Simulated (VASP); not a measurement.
A run of VASP 6.6.1:

File INCAR:

```
ALGO = Normal ; DIPOL = 0.5 0.5 0.289
EDIFF = 1E-6 ; ENCUT = 400
GGA_COMPAT = F ; IDIPOL = 3
ISIF = 2 ; ISMEAR = 0
LASPH = T ; LCHARG = F
LDIPOL = T ; LREAL = F
LWAVE = F ; NBANDS = 12
NELM = 120 ; NELMDL = -8
PREC = Accurate ; SIGMA = 0.03
```

File KPOINTS:

```
k-points
0
Gamma
  12 12 1
```

File POSCAR:

```
As
1.0
    3.5128969267      0.0000000000      0.0000000000
   -1.7564484634      3.0422579794      0.0000000000
    0.0000000000      0.0000000000     26.6000000028
As
2
Direct
    0.3333333333      0.6666666667      0.2634995726
    0.6666666667      0.3333333333      0.3154477957
```

Potentials or basis: VASP PAW LDA potentials, release 64 (As).

The run is started by

```sh
$ cat potpaw_LDA.64/As/POTCAR > POTCAR
$ mpirun -np 1 vasp_std > vasp.out
```

Hardware: 1 thread of Intel Xeon 8481C, with other jobs on the host.

Estimate the wall time of this run.

Wall time 45 s on 1 thread of Intel Xeon 8481C, on a shared host, peak memory 0.24 GiB. Counts: scf iterations 22, k points 19.
